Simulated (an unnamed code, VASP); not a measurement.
NbIn2Se3: VASP beside the unnamed code

```xyz
6
Lattice="4.9278 0.0000 0.0000 0.0000 4.9278 0.0000 0.0000 0.0000 7.6626" Properties=species:S:1:pos:R:3 pbc="T T T"
Nb    2.4639    2.4639    3.8313
In    2.4639    0.0000    3.8313
In    0.0000    2.4639    3.8313
Se    2.4639    2.4639    0.0000
Se    2.4639    2.4639    5.8770
Se    2.4639    2.4639    1.7855
```

Alike in both runs: task relaxation of cell and atoms; functional PBE; k mesh 4 × 4 × 2; occupations gaussian, width 0.1 eV; no spin polarisation.

```csv
,VASP,unnamed code
version,VASP 6.6.1,unnamed code
potentials or method,"VASP PAW PBE potentials, release 64 (Nb_sv, In_d, Se), cutoff 600 eV","scalar-relativistic, plane waves, PAW"
valence electrons in the cell,57,87
```

```tsv
	VASP	unnamed code	unnamed code less VASP
gap on the k mesh at the Fermi level, each at its own relaxed structure (eV)	none	none	-
relaxed volume (Å³/atom)	50.64	50.76	+0.116
relaxed length of the cell vector where the two differ most in proportion (Å)	5.585	5.592	+0.0076
```

A gap of «none» marks a metal or a gap that the smearing closes. VASP's potentials hold 57 valence electrons a cell and the unnamed code's 87, so a difference there can come from the potentials and not from the codes.

The k mesh is coarse, so the values compare programs but aren't converged. Noted on VASP's run: the volume moved by over 15 %.

Time and hardware:

- unnamed code: 83 s of wall time on 1 thread of an Intel Xeon 6975P-C (Granite Rapids), started by `dft run input.yaml --threads 1 --pin off --max-ram 2560MiB --backend cpu --events-out ev --progress --plain --runs-dir out`.

Each time is that of a single run on a host shared with other jobs, which can slow it. The unnamed code's time covers its whole relaxation, of 13 steps. The unnamed code was a development build. These times show the scale of the cost.
